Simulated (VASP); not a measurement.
Ni: single point with RPBE

The system is Ni.

```
CELL_PARAMETERS angstrom
4.50539 0.00000 0.00000
0.00000 4.50539 0.00000
0.00000 0.00000 4.50539
ATOMIC_POSITIONS crystal
Ni 0.00000 0.00000 0.00000
Ni 0.50000 0.50000 0.50000
Ni 0.25000 0.00000 0.50000
Ni 0.75000 0.00000 0.50000
Ni 0.50000 0.25000 0.00000
Ni 0.50000 0.75000 0.00000
Ni 0.00000 0.50000 0.25000
Ni 0.00000 0.50000 0.75000
```

```yaml
Program: VASP 6.6.1
Task: single point
Functional: RPBE
Potentials_or_basis: VASP PAW PBE potentials, release 64 (Ni)
Cutoff: 520 eV
k_mesh: 6 × 6 × 6
Occupations: fermi-dirac, width 0.1 eV
Spin: no spin polarisation
```

```
Pressure               : 0.2 GPa
Band gap on the k mesh : zero (band 40 reaches 8.70 eV, above the bottom of band 41 at 8.58 eV)
```

Levels at points of the mesh, in eV from the Fermi level:
```csv
k point,band 38,band 39,band 40,band 41,band 42,band 43,band 44,band 45
"(0.00, 0.00, 0.00)",-0.18,0.00,0.00,0.00,1.40,1.40,1.40,2.82
"(0.50, 0.00, 0.00)",-0.32,-0.01,-0.01,0.23,0.23,2.11,2.11,2.59
"(0.50, 0.50, 0.00)",-0.13,-0.13,-0.12,0.03,0.10,0.10,0.29,2.37
"(0.50, 0.50, 0.50)",-0.26,-0.26,-0.26,0.59,0.59,0.59,0.59,0.59
```

It took 81 s on 1 thread of AMD EPYC 7R13 Processor (Zen 3), with other jobs on the host, peak memory 0.2 GiB.

Caveat: the PAW data sets were made with another functional, which shifts forces and pressure a little; the run has no spin polarisation. Spin polarisation is off, so any magnetic state and its effect on volume and gap are missing.
